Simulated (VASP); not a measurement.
TeRh, 4 atoms in the cell. Symmetry: P6_3/mmc, No. 194, hexagonal system. Conventional cell: a = 3.947 Å, b = 3.947 Å, c = 5.590 Å, α = 90.00°, β = 90.00°, γ = 120.00°. Within 3.7 Å of Te (site symmetry -6m2) lie 6 Rh at 2.67 Å and 6 Te at 3.61 Å. Rh (site symmetry -3m) has 6 Te at 2.67 Å and 2 Rh at 2.80 Å within 3.5 Å. 

- Program: VASP 6.6.1
- Task: single point
- Functional: PBEsol
- Dispersion: D3(BJ)
- Potentials or basis: VASP PAW PBE potentials, release 64 (Te, Rh_pv)
- Cutoff: 500 eV
- k mesh: 6 × 6 × 4
- Occupations: fermi-dirac, width 0.05 eV
- Spin: no spin polarisation
- Dipole correction: no
- Further INCAR settings: ALGO = Normal; EDIFF = 1e-06; NBANDS = 29

Potentials or basis: VASP PAW PBE potentials, release 64 (Te, Rh_pv).

The run is started by

```console
$ cat potpaw_PBE.64/Te/POTCAR potpaw_PBE.64/Rh_pv/POTCAR > POTCAR
$ mpirun -np 1 vasp_std > vasp.out
```

Hardware: 1 thread of Intel Xeon 8481C (shared host).

Task: Estimate the wall time of this run.

Result: Run time: 46 s on 1 thread of Intel Xeon 8481C, on a shared host, peak memory 0.21 GiB. Counts: scf iterations 15, k points 21.
